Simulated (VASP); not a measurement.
Here is a VASP 6.6.1 calculation.

File INCAR:

```
ALGO = Normal
EDIFF = 1E-6
ENCUT = 600
GGA = PE
GGA_COMPAT = False
ISIF = 2
ISMEAR = 0
ISPIN = 2
LASPH = True
LCHARG = False
LORBIT = 11
LREAL = False
LWAVE = False
MAGMOM = 0 0 0 0 0 1
NBANDS = 23
NELM = 200
PREC = Accurate
SIGMA = 0.1
```

File KPOINTS:

```
k-points
0
Gamma
  4 4 4
```

File POSCAR:

```
Al5N
1.0
    0.0000000000      3.6475967566      3.6475967566
    3.6475967566      0.0000000000      3.6475967566
    3.6475967566      3.6475967566      0.0000000000
Al N
5 1
Direct
    0.1245697472      0.1245697472      0.6262907585
    0.1245697472      0.6262907585      0.1245697472
    0.7500000000      0.7500000000      0.7500000000
    0.1245697472      0.1245697472      0.1245697472
    0.6262907585      0.1245697472      0.1245697472
    0.5000000000      0.5000000000      0.5000000000
```

Potentials or basis: VASP PAW PBE potentials, release 64 (Al, N).

Run with:

```console
$ cat potpaw_PBE.64/Al/POTCAR potpaw_PBE.64/N/POTCAR > POTCAR
$ mpirun -np 1 vasp_std > vasp.out
```

Question: Estimate the net moment.

Answer: 0.29 μB per cell.

Question: Estimate the largest force.

Answer: 0.021 eV/Å.

Question: Estimate the pressure.

Answer: 0.3 GPa.

Forces in eV/Å, atoms in the order of the input:
```
Al  -0.012 -0.012  0.012
Al  -0.012  0.012 -0.012
Al   0.000  0.000  0.000
Al   0.012  0.012  0.012
Al   0.012 -0.012 -0.012
N    0.000  0.000  0.000
```

Caveat: the k points lie up to 0.37 Å⁻¹ apart; a moment this small can come from the mesh or the smearing.

Run time: the PBE single point behind this (6 atoms in its input) took 75 s of wall time on one MPI rank of Intel Xeon 8481C. The host was shared, so the time is rough.
